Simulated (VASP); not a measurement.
Cu, 1 atom in the cell. Symmetry: Fm-3m, No. 225, cubic system. Conventional cell: a = 3.529 Å, b = 3.529 Å, c = 3.529 Å, α = 90.00°, β = 90.00°, γ = 90.00°. Within 3.3 Å of Cu (site symmetry m-3m) lie 12 Cu at 2.50 Å. 

- Program: VASP 6.6.1
- Task: single point
- Functional: revPBE
- Dispersion: D3(BJ)
- Potentials or basis: VASP PAW PBE potentials, release 64 (Cu)
- Cutoff: 600 eV
- k mesh: 20 × 20 × 20
- Occupations: gaussian, width 0.1 eV
- Spin: no spin polarisation
- Dipole correction: no
- Further INCAR settings: ALGO = Normal; EDIFF = 1e-06; NBANDS = 12

Potentials or basis: VASP PAW PBE potentials, release 64 (Cu).

Run with:

```sh
$ cat potpaw_PBE.64/Cu/POTCAR > POTCAR
$ mpirun -np 1 vasp_std > vasp.out
```

Hardware: 1 thread of Intel Xeon 8481C, on a shared host.

Q: Estimate the wall time of this run.

A: Wall time 24 s on 1 thread of Intel Xeon 8481C (shared host), peak memory 0.16 GiB. Counts: scf iterations 12, k points 256.
